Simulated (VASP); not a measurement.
Crystal: Ca.

```
Ca
1.0
     0.00000    2.79420    2.79420
     2.79420    0.00000    2.79420
     2.79420    2.79420    0.00000
Ca
1
Cartesian
  0.0000 0.0000 0.0000
```

```yaml
Program: VASP 6.6.1
Task: relaxation of cell and atoms
Functional: LDA
Potentials_or_basis: VASP PAW LDA potentials, release 64 (Ca_sv)
Cutoff: 500 eV
k_mesh: 8 × 8 × 8
Occupations: fermi-dirac, width 0.05 eV
Spin: no spin polarisation
```

At the start: pressure -2.1 GPa; volume 43.63 Å³/atom.

Question: How do energy, volume and symmetry change on relaxing?

Answer: Over 4 steps the energy falls by 41.7 meV/atom and the volume is 37.96 Å³/atom (-13.0 %); space group Fm-3m (No. 225, to 0.1 Å) before and after.

The path:
```
step  energy change (eV)  largest force (eV/Å)  pressure (GPa)  volume (Å³)
   1              0.0000                0.0000           -2.14        43.63
   2             -0.0353                0.0000           -0.94        40.05
   3             -0.0416                0.0000           -0.10        38.18
   4             -0.0417                0.0000            0.01        37.96
```

Final structure:
```
CELL_PARAMETERS angstrom
0.00000 2.66741 2.66741
2.66741 0.00000 2.66741
2.66741 2.66741 0.00000
ATOMIC_POSITIONS crystal
Ca 0.00000 0.00000 0.00000
```

Run time: the LDA cell relaxation behind this took 41 s (wall time) on one MPI rank of Intel Xeon 8481C. The command was `mpirun -np 1 vasp_std > vasp.out`. The host was shared with other jobs.
